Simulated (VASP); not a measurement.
# Hg (P6_3/mmc) in VASP: further runs, part 2 of 2

VASP 6.6.1.

**3. Single point, PBE+D3(BJ)**

This run uses another cell than the first one, of 25.72 Å³/atom.

The input, INCAR:

```
  PREC = Accurate
  ENCUT = 520
  EDIFF = 1E-6
  ISMEAR = 0
  SIGMA = 0.15
  LREAL = F
  LASPH = T
  NELM = 100
  ALGO = Normal
  ISIF = 2
  LWAVE = F
  LCHARG = F
  GGA = PE
  IVDW = 12
  NBANDS = 19
```

The input, KPOINTS:

```
Automatic mesh
0
Gamma
  18 18 10
```

The input, POSCAR:

```
Hg
1.0
    3.3522124042      0.0000000000      0.0000000000
   -1.6761062021      2.9031011009      0.0000000000
    0.0000000000      0.0000000000      5.2861746114
Hg
2
Direct
    0.6666666667      0.3333333333      0.7500000000
    0.3333333333      0.6666666667      0.2500000000
```

Potentials or basis: VASP PAW PBE potentials, release 64 (Hg).

Command:

```console
$ cat potpaw_PBE.64/Hg/POTCAR > POTCAR
$ mpirun -np 1 vasp_std > vasp.out
```

Wall time 2.7 min (1 thread of Intel Xeon 6975P-C (Granite Rapids), shared host); peak memory 0.31 GiB.

It converged, with:

* Free energy: -1.1105 eV
* Pressure: 0.1 GPa
* Band gap on the k mesh: zero (bands 12 and 13 overlap by 0.95 eV)
* Dispersion energy per atom: -0.407 eV

Levels at points of the mesh, in eV from the Fermi level:
```
           k point  band 9  band 10  band 11  band 12  band 13  band 14  band 15  band 16
(0.00, 0.00, 0.00)   -6.18    -5.53    -5.53    -1.13    -0.79    11.66    11.66    12.89
(0.50, 0.00, 0.00)   -5.44    -5.41    -2.34    -1.93     2.83     3.41     4.25     6.70
(0.00, 0.00, 0.50)   -5.72    -5.72    -5.72    -5.72     7.08     7.08    12.73    12.73
(0.50, 0.00, 0.50)   -5.47    -5.47    -1.15    -1.15     0.04     0.04     8.83     8.83
```

Caveat: spin-orbit coupling is left out, which moves the levels of the heavy elements.

**4. Single point, PBE+D3(BJ)**

This run uses another cell than the first one, of 25.72 Å³/atom.

The input, INCAR:

```
PREC = Accurate
ENCUT = 520
EDIFF = 1E-6
ISMEAR = 0
SIGMA = 0.1
LREAL = F
LASPH = T
NELM = 100
ALGO = Normal
ISIF = 2
LWAVE = F
LCHARG = F
GGA = PE
IVDW = 12
NBANDS = 19
```

The input, KPOINTS:

```
regular mesh
0
Gamma
  15 15 8
```

POSCAR is that of step 3.

Potentials or basis: VASP PAW PBE potentials, release 64 (Hg).

Command:

```console
$ cat potpaw_PBE.64/Hg/POTCAR > POTCAR
$ mpirun -np 1 vasp_std > vasp.out
```

OUTCAR:

```text
PREC = Accurate
   ENCUT = 520
   EDIFF = 1E-6
   ISMEAR = 0
   LREAL = F
   LASPH = T
   NELM = 100
   ISIF = 2
   GGA = PE
   IVDW = 12
 IVDW          = 12

 ion  position               nearest neighbor table
   1  0.667  0.333  0.750-   2 3.28   2 3.28   2 3.28   2 3.28   2 3.28   2 3.28
   2  0.333  0.667  0.250-   1 3.28   1 3.28   1 3.28   1 3.28   1 3.28   1 3.28

  LATTYP: Found a hexagonal cell.
 ALAT       =     3.3522124042
 C/A-ratio  =     1.5769211416

  Lattice vectors:

 A1 = (   3.3522124042,   0.0000000000,   0.0000000000)
 A2 = (  -1.6761062021,   2.9031011009,   0.0000000000)
 A3 = (   0.0000000000,   0.0000000000,   5.2861746114)

Analysis of symmetry for initial positions (statically):
=====================================================================
 Subroutine PRICEL returns:
 Original cell was already a primitive cell.

 Routine SETGRP: Setting up the symmetry group for a
 hexagonal supercell.

 Subroutine GETGRP returns: Found 24 space group operations
 (whereof 12 operations were pure point group operations)
 out of a pool of 24 trial point group operations.

The static configuration has the point symmetry D_3d.
 The point group associated with its full space group is D_6h.
[... 162 lines left out ...]

 E-fermi :   1.7935     XC(G=0): -10.3842

 val. band max:        1.7597569736   @ k =   0.2667   0.2000   0.1250
 cond. band min:       1.8244230748   @ k =   0.3333   0.0667   0.0000
 fundamental gap:      0.0646661012
 Fermi energy:         1.7934612382

 k-point     1 :       0.0000    0.0000    0.0000
  band No.  band energies     occupation
      1      -6.2750      2.00000
      2      -5.4152      2.00000
      3      -4.5809      2.00000
      4      -4.5809      2.00000
      5      -4.5689      2.00000
      6      -4.4555      2.00000
[... 505 lines left out ...]
      6      -4.3123      2.00000
[... 11 lines left out ...]
     18      10.2633      0.00000
     19      12.3162      0.00000

 [... further k-points ...]

------------------------ aborting loop because EDIFF is reached ----------------------------------------

 Edisp (eV)   -0.81393

 E8    (eV) :    -0.3690

  FORCE on cell =-STRESS in cart. coord.  units (eV):
  Direction    XX          YY          ZZ          XY          YZ          ZX
  --------------------------------------------------------------------------------------
  -------------------------------------------------------------------------------------
  Total       0.05883     0.05883     0.05756     0.00000     0.00000     0.00000
  in kB       1.83217     1.83217     1.79277     0.00000     0.00000     0.00000
  external pressure =        1.82 kB  Pullay stress =        0.00 kB

 VOLUME and BASIS-vectors are now :
 -----------------------------------------------------------------------------
  energy-cutoff  :      520.00
  volume of cell :       51.44
      direct lattice vectors                 reciprocal lattice vectors
     3.352212404  0.000000000  0.000000000     0.298310453  0.172229620  0.000000000
    -1.676106202  2.903101101  0.000000000     0.000000000  0.344459240  0.000000000
     0.000000000  0.000000000  5.286174611     0.000000000  0.000000000  0.189172714

 POSITION                                       TOTAL-FORCE (eV/Angst)
 -----------------------------------------------------------------------------------
      1.67611      0.96770      3.96463        -0.000000      0.000000      0.000000
     -0.00000      1.93540      1.32154         0.000000     -0.000000      0.000000
 -----------------------------------------------------------------------------------
    total drift:                               -0.000000      0.000000     -0.000000

  FREE ENERGIE OF THE ION-ELECTRON SYSTEM (eV)
  ---------------------------------------------------
  free  energy   TOTEN  =        -1.1096920686 eV

  energy  without entropy=       -1.1076553654  energy(sigma->0) =       -1.10867372
```

OSZICAR:

```text
N       E                     dE             d eps       ncg     rms          rms(c)
DAV:   1     0.180524710368E+03    0.18052E+03   -0.12350E+04  5146   0.121E+03
DAV:   2     0.403141663947E+01   -0.17649E+03   -0.16823E+03  5403   0.315E+02
DAV:   3    -0.331369692586E+00   -0.43628E+01   -0.43467E+01  5829   0.540E+01
DAV:   4    -0.338598135773E+00   -0.72284E-02   -0.72277E-02  5567   0.217E+00
DAV:   5    -0.338609429621E+00   -0.11294E-04   -0.11294E-04  5683   0.819E-02    0.392E+00
DAV:   6    -0.297972264053E+00    0.40637E-01   -0.97694E-02  5651   0.323E+00    0.297E+00
DAV:   7    -0.295708066192E+00    0.22642E-02   -0.20196E-02  5551   0.125E+00    0.107E+00
DAV:   8    -0.295703335527E+00    0.47307E-05   -0.30611E-03  5424   0.607E-01    0.674E-02
DAV:   9    -0.295726633195E+00   -0.23298E-04   -0.18944E-05  5807   0.434E-02    0.220E-02
DAV:  10    -0.295758573875E+00   -0.31941E-04   -0.34538E-05  5406   0.462E-02    0.446E-03
DAV:  11    -0.295758506502E+00    0.67373E-07   -0.68273E-07  3495   0.783E-03
   1 F= -.11096921E+01 E0= -.11086737E+01  d E =-.203670E-02
```

stdout:

```text
POSCAR found type information on POSCAR Hg
 POSCAR found :  1 types and       2 ions
 scaLAPACK will be used
 LDA part: xc-table for (Slater+PW92), standard interpolation
 POSCAR, INCAR and KPOINTS ok, starting setup
 FFT: planning ... GRIDC
 FFT: planning ... GRID_SOFT
 FFT: planning ... GRID
 WAVECAR not read
 entering main loop
```

Wall time 96 s (1 thread of Intel Xeon 6975P-C (Granite Rapids), shared host); peak memory 0.26 GiB.

What came out:

| Quantity | Value |
| --- | --- |
| Free energy | -1.1097 eV |
| Pressure | 0.2 GPa |
| Band gap on the k mesh | zero (bands 12 and 13 overlap by 0.93 eV) |
| Dispersion energy per atom | -0.407 eV |

Caveat: spin-orbit coupling is left out, which moves the levels of the heavy elements.

**5. The runs side by side**

| task | cell | k mesh | cutoff (eV) | smearing | gap on the mesh (eV) | pressure (GPa) |
| --- | --- | --- | --- | --- | --- | --- |
| relaxation of cell and atoms | relaxed from a = 3.462, b = 3.462, c = 5.488 Å, angles 90.0, 90.0, 120.0°, 2 atoms | 15 × 15 × 8 | 600 | gaussian 0.1 eV | none | 0.0 |
| single point | a = 3.352, b = 3.352, c = 5.286 Å, angles 90.0, 90.0, 120.0°, 2 atoms | 18 × 18 × 10 | 520 | gaussian 0.15 eV | none | 0.1 |
| single point | a = 3.352, b = 3.352, c = 5.286 Å, angles 90.0, 90.0, 120.0°, 2 atoms | 15 × 15 × 8 | 520 | gaussian 0.1 eV | none | 0.2 |

Alike in all rows: level PBE+D3(BJ); potentials or basis VASP PAW PBE potentials, release 64 (Hg); no spin polarisation.

Caveats: spin-orbit coupling is left out, which moves the levels of the heavy elements.

Total energies depend on the potentials used, so only differences within one code and one set of settings carry meaning.

The gap in the log of VASP goes by the Fermi energy; the results here count the filled bands.